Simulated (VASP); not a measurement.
# Y (Fd-3m) in VASP: notebook

Y is run at these levels: PBE; tasks: single point, relaxation of cell and atoms.

Everything below comes from runs of VASP 6.6.1. Logs are shortened: lines on timing, memory, paths and dates and some standing lists are left out, and cuts for length are marked.

### Step 1. The cell of the first run

Symmetry: Fd-3m, No. 227, cubic system. The conventional cell has a = 5.437 Å, b = 5.437 Å, c = 5.437 Å, α = 90.00°, β = 90.00°, γ = 90.00°. Y (site symmetry -43m) has 4 Y at 2.35 Å within 3.1 Å.

This isn't the form of Y at room conditions, which is hcp.

### Step 2. Single point, PBE (20.09 Å³/atom)

INCAR reads:

```
PREC = Accurate
ENCUT = 500
EDIFF = 1E-6
ISMEAR = -1
SIGMA = 0.1
LREAL = False
LASPH = True
NELM = 120
ALGO = Normal
ISIF = 2
LWAVE = False
LCHARG = True
GGA = PE
LELF = True
LVHAR = True
NBANDS = 18
GGA_COMPAT = False
```

KPOINTS reads:

```
Automatic mesh
0
Gamma
  11 11 11
```

POSCAR reads:

```
Y
1.0
    0.0000000000      2.7183112948      2.7183112948
    2.7183112948      0.0000000000      2.7183112948
    2.7183112948      2.7183112948      0.0000000000
Y
2
Direct
   -0.1250000000     -0.1250000000     -0.1250000000
    0.1250000000      0.1250000000      0.1250000000
```

Potentials or basis: VASP PAW PBE potentials, release 64 (Y_sv).

On the command line:

```sh
cat potpaw_PBE.64/Y_sv/POTCAR > POTCAR
mpirun -np 1 vasp_std > vasp.out
```

OUTCAR:

```text
PREC = Accurate
   ENCUT = 500
   EDIFF = 1E-6
   ISMEAR = -1
   LREAL = False
   LASPH = True
   NELM = 120
   ISIF = 2
   GGA = PE

 ion  position               nearest neighbor table
   1  0.875  0.875  0.875-   2 2.35   2 2.35   2 2.35   2 2.35
   2  0.125  0.125  0.125-   1 2.35   1 2.35   1 2.35   1 2.35

  LATTYP: Found a face centered cubic cell.
 ALAT       =     5.4366225896

  Lattice vectors:

 A1 = (   0.0000000000,   2.7183112948,   2.7183112948)
 A2 = (   2.7183112948,   0.0000000000,   2.7183112948)
 A3 = (   2.7183112948,   2.7183112948,   0.0000000000)

Analysis of symmetry for initial positions (statically):
=====================================================================
 Subroutine PRICEL returns:
 Original cell was already a primitive cell.

 Routine SETGRP: Setting up the symmetry group for a
 face centered cubic supercell.

 Subroutine GETGRP returns: Found 48 space group operations
 (whereof 12 operations were pure point group operations)
 out of a pool of 48 trial point group operations.

The static configuration has the point symmetry D_3d.
 The point group associated with its full space group is O_h .

Analysis of symmetry for dynamics (positions and initial velocities):
=====================================================================
 Subroutine PRICEL returns:
 Original cell was already a primitive cell.

 Routine SETGRP: Setting up the symmetry group for a
 face centered cubic supercell.

 Subroutine GETGRP returns: Found 48 space group operations
 (whereof 12 operations were pure point group operations)
 out of a pool of 48 trial point group operations.

The dynamic configuration has the point symmetry D_3d.
 The point group associated with its full space group is O_h .

 Subroutine INISYM returns: Found 48 space group operations
 (whereof 12 operations are pure point group operations),
 and found     1 'primitive' translations

----------------------------------------------------------------------------------------

                                     Primitive cell

  volume of cell :      40.1724

  direct lattice vectors                    reciprocal lattice vectors
     0.000000000  2.718311295  2.718311295    -0.183937727  0.183937727  0.183937727
     2.718311295  0.000000000  2.718311295     0.183937727 -0.183937727  0.183937727
     2.718311295  2.718311295  0.000000000     0.183937727  0.183937727 -0.183937727

  length of vectors
     3.844272700  3.844272700  3.844272700     0.318589488  0.318589488  0.318589488

  position of ions in fractional coordinates (direct lattice)
     0.875000000  0.875000000  0.875000000
     0.125000000  0.125000000  0.125000000

  ion indices of the primitive-cell ions
   primitive index   ion index
                 1           1
                 2           2

----------------------------------------------------------------------------------------

 KPOINTS: Automatic mesh

Automatic generation of k-mesh.
 Grid dimensions read from file:
 generate k-points for:   11   11   11

 Generating k-lattice:

  Cartesian coordinates                     Fractional coordinates (reciprocal lattice)
    -0.016721612  0.016721612  0.016721612     0.090909091  0.000000000  0.000000000
     0.016721612 -0.016721612  0.016721612     0.000000000  0.090909091  0.000000000
     0.016721612  0.016721612 -0.016721612     0.000000000  0.000000000  0.090909091

  Length of vectors
     0.028962681  0.028962681  0.028962681

  Shift w.r.t. Gamma in fractional coordinates (k-lattice)
     0.000000000  0.000000000  0.000000000

 Subroutine IBZKPT returns following result:
 ===========================================

 Found     56 irreducible k-points:

 Following reciprocal coordinates:
            Coordinates               Weight
  0.000000  0.000000  0.000000      1.000000
  0.090909  0.000000  0.000000      8.000000
  0.181818  0.000000  0.000000      8.000000
  0.272727  0.000000  0.000000      8.000000
  0.363636  0.000000  0.000000      8.000000
  0.454545  0.000000  0.000000      8.000000
[... 16 lines left out ...]
 -0.272727  0.181818  0.000000     24.000000
 -0.181818  0.181818  0.000000     12.000000
 [... further k-points ...]
   k-points           NKPTS =     56   k-points in BZ     NKDIM =     56   number of bands    NBANDS=     18
   number of dos      NEDOS =    301   number of ions     NIONS =      2
   total plane-waves  NPLWV =  21952
   dimension x,y,z NGX =    28 NGY =   28 NGZ =   28
   dimension x,y,z NGXF=    56 NGYF=   56 NGZF=   56
   ions per type =               2
   NGX,Y,Z   is equivalent  to a cutoff of  12.11, 12.11, 12.11 a.u.
   NGXF,Y,Z  is equivalent  to a cutoff of  24.22, 24.22, 24.22 a.u.
 SYSTEM =  unknown system
   PREC   = accura    normal or accurate (medium, high low for compatibility)
   ISTART =      0    job   : 0-new  1-cont  2-samecut
   ICHARG =      2    charge: 1-file 2-atom 10-const
   ISPIN  =      1    spin polarized calculation?
   LNONCOLLINEAR =      F non collinear calculations
   LSORBIT =      F    spin-orbit coupling
   LASPH  =      T    aspherical Exc in radial PAW
   ENCUT  =  500.0 eV  36.75 Ry    6.06 a.u.   7.01  7.01  7.01*2*pi/ulx,y,z
   NELM   =    120;   NELMIN=  2; NELMDL= -5     # of ELM steps
   EDIFF  = 0.1E-05   stopping-criterion for ELM
   LREAL  =      F    real-space projection
   EDIFFG = 0.1E-04   stopping-criterion for IOM
   NSW    =      0    number of steps for IOM
   IBRION =     -1    ionic relax: 0-MD 1-quasi-New 2-CG
   NFREE  =      0    steps in history (QN), initial steepest desc. (CG)
   ISIF   =      2    stress and relaxation
   ISYM   =      2    0-nonsym 1-usesym 2-fastsym
   POTIM  = 0.5000    time-step for ionic-motion
   TEBEG  =    0.0;   TEEND  =   0.0 temperature during run
   PSTRESS=    0.0 pullay stress
   NELECT =      22.0000    total number of electrons
   NUPDOWN=      -1.0000    fix difference up-down
   EMIN   =  10.00;   EMAX   =-10.00  energy-range for DOS
   EFERMI =   0.00;   METHOD = LEGACY
   ISMEAR =    -1;   SIGMA  =   0.10  broadening in eV -4-tet -1-fermi 0-gaus
   EFERMI_NEDOS =   21; number of points for ismear=-14 and -15
   IALGO  =     38    algorithm
   IMIX   =      4    mixing-type and parameters
     AMIX     =   0.40;   BMIX     =  1.00
     AMIX_MAG =   1.60;   BMIX_MAG =  1.00
  volume/ion in A,a.u.               =      20.09       135.55
  Fermi-wavevector in a.u.,A,eV,Ry     =   1.339388  2.531077 24.408325  1.793961
  Thomas-Fermi vector in A             =   2.467784
   LORBIT       =      0    0 simple, 1 ext, 2 COOP (PROOUT), +10 PAW based schemes
   GGA     = PE    functional components
   LHFCALC =     F    Hartree Fock is set to
   AEXX    =    0.0000 exact exchange contribution
   IVDW    =     0    specifies the selected vdW correction
   LEPSILON=     F    determine dielectric tensor
   LRPA    =     F    only Hartree local field effects (RPA)
 non-spin polarized calculation
  energy-cutoff  :      500.00
  volume of cell :       40.17
 maximum number of plane-waves:      1032
   NGX = 13   NGY = 13   NGZ = 13

 number of electron      21.9999999 magnetization

 Free energy of the ion-electron system (eV)
  ---------------------------------------------------
  ext. energy  EPLUGINS =         0.00000000
  ---------------------------------------------------
  free energy    TOTEN  =        -6.36834133 eV

  energy without entropy =       -6.33561329  energy(sigma->0) =       -6.35197731

 E-fermi :   5.9316     XC(G=0): -11.3221

 val. band max:        5.8578261311   @ k =  -0.3636   0.0909   0.0000
 cond. band min:       5.9399983999   @ k =   0.3636   0.0000   0.0000
 fundamental gap:      0.0821722689
 Fermi energy:         5.9316121748

 k-point     1 :       0.0000    0.0000    0.0000
  band No.  band energies     occupation
      1     -38.3184      2.00000
      2     -35.3036      2.00000
      3     -18.7165      2.00000
      4     -18.7165      2.00000
      5     -18.7165      2.00000
      6     -15.7006      2.00000
[... 10 lines left out ...]
     17      10.6306      0.00000
     18      15.8568      0.00000

 k-point     2 :       0.0909    0.0000    0.0000
  band No.  band energies     occupation
      1     -38.2790      2.00000
      2     -35.3582      2.00000
      3     -18.7573      2.00000
      4     -18.7573      2.00000
      5     -18.7210      2.00000
      6     -15.6677      2.00000
[... 10 lines left out ...]
     17      10.4868      0.00000
     18      15.8104      0.00000

 k-point     3 :       0.1818    0.0000    0.0000
  band No.  band energies     occupation
      1     -38.1658      2.00000
      2     -35.5119      2.00000
      3     -18.8602      2.00000
      4     -18.8602      2.00000
      5     -18.7392      2.00000
      6     -15.5678      2.00000
[... 10 lines left out ...]
     17      10.2652      0.00000
     18      15.7592      0.00000

 k-point     4 :       0.2727    0.0000    0.0000
  band No.  band energies     occupation
      1     -37.9959      2.00000
      2     -35.7341      2.00000
      3     -18.9830      2.00000
      4     -18.9830      2.00000
      5     -18.7757      2.00000
      6     -15.4133      2.00000
[... 375 lines left out ...]
      4     -19.2079      2.00000
      5     -18.2201      2.00000
      6     -15.7808      2.00000
[... 10 lines left out ...]
     17      11.6622      0.00000
     18      11.9805      0.00000

 k-point    23 :      -0.2727    0.1818    0.0000
  band No.  band energies     occupation
      1     -37.7418      2.00000
      2     -36.0486      2.00000
      3     -19.4847      2.00000
      4     -19.0948      2.00000
      5     -18.3245      2.00000
      6     -15.7388      2.00000
[... 10 lines left out ...]
     17      10.5283      0.00000
     18      12.5699      0.00000

 k-point    24 :      -0.1818    0.1818    0.0000
  band No.  band energies     occupation
      1     -37.9311      2.00000
      2     -35.8160      2.00000
      3     -19.3080      2.00000
      4     -18.9719      2.00000
      5     -18.4687      2.00000
      6     -15.6967      2.00000
[... 10 lines left out ...]
     17       9.6051      0.00000
     18      13.5534      0.00000

 [... further k-points ...]

------------------------ aborting loop because EDIFF is reached ----------------------------------------

  FORCE on cell =-STRESS in cart. coord.  units (eV):
  Direction    XX          YY          ZZ          XY          YZ          ZX
  --------------------------------------------------------------------------------------
  -------------------------------------------------------------------------------------
  Total       10.5372497     10.5372497     10.5372497      0.0000000      0.0000000      0.0000000
  in kB      420.2524833    420.2524833    420.2524833      0.0000000      0.0000000      0.0000000
  external PRESSURE =     420.2524833 kB  Pullay stress =       0.0000000 kB

 VOLUME and BASIS-vectors are now :
 -----------------------------------------------------------------------------
  energy-cutoff  :      500.00
  volume of cell :       40.17
      direct lattice vectors                 reciprocal lattice vectors
     0.000000000  2.718311295  2.718311295    -0.183937727  0.183937727  0.183937727
     2.718311295  0.000000000  2.718311295     0.183937727 -0.183937727  0.183937727
     2.718311295  2.718311295  0.000000000     0.183937727  0.183937727 -0.183937727

 POSITION                                       TOTAL-FORCE (eV/Angst)
 -----------------------------------------------------------------------------------
      4.75704      4.75704      4.75704        -0.000000     -0.000000     -0.000000
      0.67958      0.67958      0.67958         0.000000      0.000000      0.000000
 -----------------------------------------------------------------------------------
    total drift:                                0.000000     -0.000000     -0.000000

  FREE ENERGIE OF THE ION-ELECTRON SYSTEM (eV)
  ---------------------------------------------------
  free  energy   TOTEN  =        -6.3683413309 eV

  energy  without entropy=       -6.3356132865  energy(sigma->0) =       -6.35197731
```

Run time: 34 s. Hardware: 1 thread of Intel Xeon (Emerald Rapids), shared host; peak memory 0.19 GiB.

Results:

```
Free energy            : -6.3683 eV
Pressure               : 42.0 GPa
Band gap on the k mesh : zero (bands 11 and 12 overlap by 1.15 eV)
```

Levels at points of the mesh, in eV from the Fermi level:
```csv
k point,band 7,band 8,band 9,band 10,band 11,band 12,band 13,band 14,band 15,band 16
"(0.00, 0.00, 0.00)",-21.63,-21.63,-4.45,-1.71,-1.71,1.00,1.00,1.00,4.70,4.70
```

Caveat: the cell stands under pressure.

(Continued in part 2 of 2.)

The gap in the log of VASP goes by the Fermi energy; the results here count the filled bands.